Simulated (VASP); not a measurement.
A run of VASP 6.6.1 is set up as follows.

File INCAR:

```
PREC = Accurate ; ENCUT = 600
EDIFF = 1E-6 ; ISMEAR = 0
SIGMA = 0.1 ; LREAL = F
LASPH = T ; NELM = 120
ALGO = Normal ; ISIF = 2
LWAVE = F ; LCHARG = T
GGA = PE ; LELF = T
LVHAR = T ; NBANDS = 16
GGA_COMPAT = F
```

The input KPOINTS:

```
Automatic mesh
0
Gamma
  14 14 14
```

The input POSCAR:

```
CoSi2
1.0
    0.0000000000      2.6800838002      2.6800838002
    2.6800838002      0.0000000000      2.6800838002
    2.6800838002      2.6800838002      0.0000000000
Co Si
1 2
Direct
    0.0000000000      0.0000000000      0.0000000000
    0.2500000000      0.2500000000      0.2500000000
    0.7500000000      0.7500000000      0.7500000000
```

Potentials or basis: VASP PAW PBE potentials, release 64 (Co, Si).

Launch:

```bash
$ cat potpaw_PBE.64/Co/POTCAR potpaw_PBE.64/Si/POTCAR > POTCAR
$ mpirun -np 1 vasp_std > vasp.out
```

Question: What does it give for the band gap on the k mesh?

Answer: Zero (an odd number of electrons rules out a gap without spin polarisation).

Question: Predict the pressure.

Answer: -0.3 GPa.

Caveat: an odd number of electrons without spin polarisation forces a metal; a magnetic or distorted state may lie lower. Spin polarisation is off, so any magnetic state and its effect on volume and gap are missing.

Time and hardware: the PBE single point behind this (3 atoms in its input) took 2.2 min on one MPI rank of Intel Xeon 8481C. The host was shared with other jobs, which can slow a run.
